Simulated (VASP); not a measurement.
# Te2Mo in VASP: a series of runs

Te2Mo is run at these levels: PBE+D3(BJ); tasks: single point.

All numbers are computed with VASP 6.6.1; they aren't measurements. Logs are shortened: lines on timing, memory, paths and dates and some standing lists are left out, and cuts for length are marked.

## Step 1: The cell of the first run

The cell holds a slab with vacuum, 3 atoms: a = 3.307 Å, b = 3.307 Å, c = 32.000 Å, α = 90.00°, β = 90.00°, γ = 120.00°.

## Step 2: Single point, PBE+D3(BJ) (biaxial strain -0.040, then relaxed in part)

INCAR

```
PREC = Accurate
ENCUT = 400
EDIFF = 1E-6
ISMEAR = 0
SIGMA = 0.1
LREAL = F
LASPH = T
NELM = 120
ALGO = Normal
ISIF = 2
LWAVE = F
LCHARG = T
LDIPOL = T
IDIPOL = 3
DIPOL = 0.5 0.5 0.500
GGA = PE
IVDW = 12
LELF = T
LVHAR = T
LVACPOTAV = T
NBANDS = 20
GGA_COMPAT = F
NELMDL = -8
```

KPOINTS

```
Automatic mesh
0
Gamma
  12 12 1
```

POSCAR

```
Te2Mo
1.0
    3.3070830299      0.0000000000      0.0000000000
   -1.6535415150      2.8640179163      0.0000000000
    0.0000000000      0.0000000000     32.0000000000
Mo Te
1 2
Direct
    0.0000000000      0.0000000000      0.5000000000
    0.3333333333      0.6666666667      0.5605523893
    0.6666666667      0.3333333333      0.4394476107
```

Potentials or basis: VASP PAW PBE potentials, release 64 (Mo_sv, Te).

Command:

```sh
$ cat potpaw_PBE.64/Mo_sv/POTCAR potpaw_PBE.64/Te/POTCAR > POTCAR
$ mpirun -np 1 vasp_std > vasp.out
```

OUTCAR:

```text
PREC = Accurate
   ENCUT = 400
   EDIFF = 1E-6
   ISMEAR = 0
   LREAL = F
   LASPH = T
   NELM = 120
   ISIF = 2
   GGA = PE
   IVDW = 12
   NELMDL = -8
 IVDW          = 12

 ion  position               nearest neighbor table
   1  0.000  0.000  0.500-   2 2.72   3 2.72   3 2.72   2 2.72   3 2.72   2 2.72
   2  0.333  0.667  0.561-   1 2.72   1 2.72   1 2.72
   3  0.667  0.333  0.439-   1 2.72   1 2.72   1 2.72

  LATTYP: Found a hexagonal cell.
 ALAT       =     3.3070830299
 C/A-ratio  =     9.6762009634

  Lattice vectors:

 A1 = (   3.3070830299,   0.0000000000,   0.0000000000)
 A2 = (  -1.6535415150,   2.8640179163,   0.0000000000)
 A3 = (   0.0000000000,   0.0000000000,  32.0000000000)

Analysis of symmetry for initial positions (statically):
=====================================================================
 Subroutine PRICEL returns:
 Original cell was already a primitive cell.

 Routine SETGRP: Setting up the symmetry group for a
 hexagonal supercell.

 Subroutine GETGRP returns: Found 12 space group operations
 (whereof 12 operations were pure point group operations)
 out of a pool of 24 trial point group operations.

The static configuration has the point symmetry D_3d.

Analysis of symmetry for dynamics (positions and initial velocities):
=====================================================================
 Subroutine PRICEL returns:
 Original cell was already a primitive cell.

 Routine SETGRP: Setting up the symmetry group for a
 hexagonal supercell.

 Subroutine GETGRP returns: Found 12 space group operations
 (whereof 12 operations were pure point group operations)
 out of a pool of 24 trial point group operations.

The dynamic configuration has the point symmetry D_3d.

 Subroutine INISYM returns: Found 12 space group operations
 (whereof 12 operations are pure point group operations),
 and found     1 'primitive' translations

----------------------------------------------------------------------------------------

                                     Primitive cell

  volume of cell :     303.0894

  direct lattice vectors                    reciprocal lattice vectors
     3.307083030  0.000000000  0.000000000     0.302381280  0.174579913  0.000000000
    -1.653541515  2.864017916  0.000000000     0.000000000  0.349159827  0.000000000
     0.000000000  0.000000000 32.000000000     0.000000000  0.000000000  0.031250000

[... 81 lines left out ...]
   EDIFFG = 0.1E-04   stopping-criterion for IOM
   NSW    =      0    number of steps for IOM
   IBRION =     -1    ionic relax: 0-MD 1-quasi-New 2-CG
   NFREE  =      0    steps in history (QN), initial steepest desc. (CG)
   ISIF   =      2    stress and relaxation
   ISYM   =      2    0-nonsym 1-usesym 2-fastsym
   POTIM  = 0.5000    time-step for ionic-motion
   TEBEG  =    0.0;   TEEND  =   0.0 temperature during run
   PSTRESS=    0.0 pullay stress
   NELECT =      26.0000    total number of electrons
   NUPDOWN=      -1.0000    fix difference up-down
   EMIN   =  10.00;   EMAX   =-10.00  energy-range for DOS
   EFERMI =   0.00;   METHOD = LEGACY
   ISMEAR =     0;   SIGMA  =   0.10  broadening in eV -4-tet -1-fermi 0-gaus
   EFERMI_NEDOS =   21; number of points for ismear=-14 and -15
   IALGO  =     38    algorithm
   IMIX   =      4    mixing-type and parameters
     AMIX     =   0.40;   BMIX     =  1.00
     AMIX_MAG =   1.60;   BMIX_MAG =  1.00
  volume/ion in A,a.u.               =     101.03       681.78
  Fermi-wavevector in a.u.,A,eV,Ry     =   0.722009  1.364398  7.092668  0.521296
  Thomas-Fermi vector in A             =   1.811862
   LORBIT       =      0    0 simple, 1 ext, 2 COOP (PROOUT), +10 PAW based schemes
   GGA     = PE    functional components
   LHFCALC =     F    Hartree Fock is set to
   AEXX    =    0.0000 exact exchange contribution
   IVDW    =    12    specifies the selected vdW correction
   LEPSILON=     F    determine dielectric tensor
   LRPA    =     F    only Hartree local field effects (RPA)
 non-spin polarized calculation
 Gauss-broadening in eV      SIGMA  =   0.10
  energy-cutoff  :      400.00
  volume of cell :      303.09
 maximum number of plane-waves:      5625
 NGX is ok and might be reduce to    24
   NGX = 11   NGY = 11   NGZ =105

 number of electron      26.0000006 magnetization

 dipolmoment           0.000000      0.000000     -0.000000 electrons x Angstroem

 Free energy of the ion-electron system (eV)
  ---------------------------------------------------
  ext. energy  EPLUGINS =         0.00000000
  ---------------------------------------------------
  free energy    TOTEN  =       -17.29203720 eV

  energy without entropy =      -17.28727283  energy(sigma->0) =      -17.28965501

 E-fermi :  -0.9859     XC(G=0):  -2.8637

 val. band max:       -1.0660909775   @ k =   0.5000  -0.0000   0.0000
 cond. band min:      -0.9640679702   @ k =   0.3333   0.3333   0.0000
 fundamental gap:      0.1020230073
 Fermi energy:        -0.9859326507

 k-point     1 :       0.0000    0.0000    0.0000
  band No.  band energies     occupation
      1     -62.0845      2.00000
      2     -36.3261      2.00000
      3     -36.0599      2.00000
      4     -36.0599      2.00000
      5     -14.8631      2.00000
      6     -14.1571      2.00000
[... 426 lines left out ...]
     19       5.4978      0.00000
     20       5.6473      0.00000

------------------------ aborting loop because EDIFF is reached ----------------------------------------

 vacuum level on the upper side and lower side of the slab       (xc-potential included)        -0.147        -0.147

 Edisp (eV)   -1.31399

 E8    (eV) :    -0.6371

  FORCE on cell =-STRESS in cart. coord.  units (eV):
  Direction    XX          YY          ZZ          XY          YZ          ZX
  --------------------------------------------------------------------------------------
  -------------------------------------------------------------------------------------
  Total       2.84296     2.84296    -0.08021    -0.00000    -0.00000    -0.00000
  in kB      15.02830    15.02830    -0.42402    -0.00000    -0.00000    -0.00000
  external pressure =        9.88 kB  Pullay stress =        0.00 kB

 VOLUME and BASIS-vectors are now :
 -----------------------------------------------------------------------------
  energy-cutoff  :      400.00
  volume of cell :      303.09
      direct lattice vectors                 reciprocal lattice vectors
     3.307083030  0.000000000  0.000000000     0.302381280  0.174579913  0.000000000
    -1.653541515  2.864017916  0.000000000     0.000000000  0.349159827  0.000000000
     0.000000000  0.000000000 32.000000000     0.000000000  0.000000000  0.031250000

 POSITION                                       TOTAL-FORCE (eV/Angst)
 -----------------------------------------------------------------------------------
      0.00000      0.00000     16.00000         0.000000      0.000000      0.000000
     -0.00000      1.90935     17.93768        -0.000000      0.000000      0.008331
      1.65354      0.95467     14.06232         0.000000      0.000000     -0.008331
 -----------------------------------------------------------------------------------
    total drift:                               -0.000000      0.000000      0.000000

  FREE ENERGIE OF THE ION-ELECTRON SYSTEM (eV)
  ---------------------------------------------------
  free  energy   TOTEN  =       -18.6060265451 eV

  energy  without entropy=      -18.6012621755  energy(sigma->0) =      -18.60364436

 vacuum level on the upper side and lower side of the slab         3.154         3.154
```

stdout:

```text
POSCAR found type information on POSCAR MoTe
 POSCAR found :  2 types and       3 ions
 scaLAPACK will be used
 LDA part: xc-table for (Slater+PW92), standard interpolation
 POSCAR, INCAR and KPOINTS ok, starting setup
 FFT: planning ... GRIDC
 FFT: planning ... GRID_SOFT
 FFT: planning ... GRID
 WAVECAR not read
 entering main loop
```

Wall time 2.8 min (1 thread of Intel Xeon 8481C, shared host); peak memory 0.37 GiB.

Results:

* Free energy: -18.6060 eV
* Largest force: 0.008 eV/Å
* Band gap on the k mesh: zero (filled and empty bands touch)
* Dispersion energy per atom: -0.438 eV
* Work function of the upper face: 4.14 eV
* Work function of the lower face: 4.14 eV

Forces on the atoms (eV/Å):
```
Mo   0.000  0.000  0.000
Te   0.000  0.000  0.008
Te   0.000  0.000 -0.008
```

Caveat: the cell differs from its parent crystal (biaxial strain -0.040, then relaxed in part); spin-orbit coupling is left out, which moves the levels of the heavy elements.

## Step 3: Single point, PBE+D3(BJ) (biaxial strain +0.020, then relaxed in part)

INCAR

```
PREC = Accurate ; ENCUT = 400
EDIFF = 1E-6 ; ISMEAR = 0
SIGMA = 0.1 ; LREAL = False
LASPH = True ; NELM = 120
ALGO = Normal ; ISIF = 2
LWAVE = False ; LCHARG = False
LDIPOL = True ; IDIPOL = 3
DIPOL = 0.5 0.5 0.500 ; GGA = PE
IVDW = 12 ; NBANDS = 20
GGA_COMPAT = False ; NELMDL = -8
```

KPOINTS

```
regular mesh
0
Gamma
  12 12 1
```

POSCAR

```
Te2Mo
1.0
    3.5137757193      0.0000000000      0.0000000000
   -1.7568878597      3.0430190361      0.0000000000
    0.0000000000      0.0000000000     32.0000000000
Mo Te
1 2
Direct
    0.0000000000      0.0000000000      0.5000000000
    0.3333333333      0.6666666667      0.5576871777
    0.6666666667      0.3333333333      0.4423128223
```

Potentials or basis: VASP PAW PBE potentials, release 64 (Mo_sv, Te).

Command:

```sh
$ cat potpaw_PBE.64/Mo_sv/POTCAR potpaw_PBE.64/Te/POTCAR > POTCAR
$ mpirun -np 1 vasp_std > vasp.out
```

Wall time 2.6 min (1 thread of AMD EPYC (Zen 3), shared host); peak memory 0.33 GiB.

The run converged. Its results:

```
Free energy                : -18.6960 eV
Largest force              : 0.012 eV/Å
Band gap on the k mesh     : zero (bands 13 and 14 overlap by 0.18 eV)
Dispersion energy per atom : -0.396 eV
```

Forces in eV/Å, atoms in the order of the input:
```
Mo   0.000  0.000  0.000
Te   0.000  0.000  0.012
Te   0.000  0.000 -0.012
```

Levels at points of the mesh, in eV from the Fermi level:
| k point | band 9 | band 10 | band 11 | band 12 | band 13 | band 14 | band 15 | band 16 | band 17 | band 18 |
| --- | --- | --- | --- | --- | --- | --- | --- | --- | --- | --- |
| (0.00, 0.00, 0.00) | -2.52 | -2.52 | -1.27 | -0.80 | -0.80 | 1.34 | 1.34 | 3.49 | 3.54 | 3.54 |
| (0.50, 0.00, 0.00) | -3.84 | -2.91 | -2.39 | -1.88 | -0.70 | 0.63 | 1.02 | 2.84 | 2.94 | 4.04 |

Caveat: the cell differs from its parent crystal (biaxial strain +0.020, then relaxed in part); spin-orbit coupling is left out, which moves the levels of the heavy elements.

## Step 4: Single point, PBE+D3(BJ) (biaxial strain +0.040, then relaxed in part)

INCAR

```
  PREC = Accurate
  ENCUT = 400
  EDIFF = 1E-6
  ISMEAR = 0
  SIGMA = 0.1
  LREAL = F
  LASPH = T
  NELM = 120
  ALGO = Normal
  ISIF = 2
  LWAVE = F
  LCHARG = F
  LDIPOL = T
  IDIPOL = 3
  DIPOL = 0.5 0.5 0.500
  GGA = PE
  IVDW = 12
  NBANDS = 20
  GGA_COMPAT = F
  NELMDL = -8
```

KPOINTS

```
Automatic mesh
0
Gamma
  12 12 1
```

POSCAR

```
Te2Mo
1.0
    3.5826732824      0.0000000000      0.0000000000
   -1.7913366412      3.1026860760      0.0000000000
    0.0000000000      0.0000000000     32.0000000000
Mo Te
1 2
Direct
    0.0000000000      0.0000000000      0.5000000000
    0.3333333333      0.6666666667      0.5566593089
    0.6666666667      0.3333333333      0.4433406911
```

Command:

```sh
$ cat potpaw_PBE.64/Mo_sv/POTCAR potpaw_PBE.64/Te/POTCAR > POTCAR
$ mpirun -np 1 vasp_std > vasp.out
```

It took 1.7 min on 1 thread of Intel Xeon 8481C, shared host; peak memory 0.37 GiB.

The run converged. Its results:

```
Free energy                : -18.6344 eV
Largest force              : 0.015 eV/Å
Band gap on the k mesh     : zero (bands 13 and 14 overlap by 0.16 eV)
Dispersion energy per atom : -0.384 eV
```

Forces on the atoms (eV/Å):
```
Mo   0.000  0.000  0.000
Te   0.000  0.000  0.015
Te   0.000  0.000 -0.015
```

Levels at points of the mesh, in eV from the Fermi level:
| k point | band 11 | band 12 | band 13 | band 14 | band 15 | band 16 |
| --- | --- | --- | --- | --- | --- | --- |
| (0.00, 0.00, 0.00) | -1.09 | -0.89 | -0.89 | 1.03 | 1.03 | 3.36 |
| (0.50, 0.00, 0.00) | -2.39 | -1.77 | -0.88 | 0.41 | 0.92 | 2.74 |

Caveat: the cell differs from its parent crystal (biaxial strain +0.040, then relaxed in part); spin-orbit coupling is left out, which moves the levels of the heavy elements.

## Step 5: Overview

```tsv
cell	gap on the mesh (eV)	largest force (eV/Å)
a = 3.307, b = 3.307, c = 32.000 Å, angles 90.0, 90.0, 120.0°, 3 atoms, biaxial strain -0.040, then relaxed in part	none	0.01
a = 3.514, b = 3.514, c = 32.000 Å, angles 90.0, 90.0, 120.0°, 3 atoms, biaxial strain +0.020, then relaxed in part	none	0.01
a = 3.583, b = 3.583, c = 32.000 Å, angles 90.0, 90.0, 120.0°, 3 atoms, biaxial strain +0.040, then relaxed in part	none	0.02
```

Alike in all rows: task single point; level PBE+D3(BJ); potentials or basis VASP PAW PBE potentials, release 64 (Mo_sv, Te); no spin polarisation; k mesh 12 × 12 × 1; cutoff (eV) 400; smearing gaussian 0.1 eV.

Caveats: spin-orbit coupling is left out, which moves the levels of the heavy elements.

Absolute energies hang on the potentials; compare differences alone.

The gap in the log of VASP goes by the Fermi energy; the results here count the filled bands.